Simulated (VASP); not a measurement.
Input of a VASP 6.6.1 run:

INCAR

```
SYSTEM = Sr
AGGAC = 1.0
AGGAX = 1.0
ALDAC = 0.0
ALDAX = 1.0
ALGO = Normal
EDIFF = 1E-6
ENCUT = 500
GGA = B5
GGA_COMPAT = .False.
ISIF = 2
ISMEAR = -1
LASPH = .True.
LCHARG = .False.
LREAL = .False.
LWAVE = .False.
NBANDS = 11
NELM = 120
PREC = Accurate
SIGMA = 0.1
```

The input KPOINTS:

```
k-points
0
Gamma
  9 9 9
  0 0 0
```

Contents of POSCAR:

```
Sr
1.0
   -2.4037901702      2.4037901702      2.4037901702
    2.4037901702     -2.4037901702      2.4037901702
    2.4037901702      2.4037901702     -2.4037901702
Sr
1
Direct
    0.0000000000      0.0000000000      0.0000000000
```

Potentials or basis: VASP PAW PBE potentials, release 64 (Sr_sv).

Command:

```bash
$ cat potpaw_PBE.64/Sr_sv/POTCAR > POTCAR
$ mpirun -np 1 vasp_std > vasp.out
```

Q: Estimate the pressure.

A: 0.0 GPa.

Q: Estimate the band gap on the k mesh.

A: Zero (bands 5 and 6 overlap by 0.26 eV).

Caveat: the PAW data sets were made with another functional, which shifts forces and pressure a little.

The BLYP single point behind this needed 26 s of wall time on one MPI rank of Intel Xeon 8481C. The host was shared, so the time is rough.
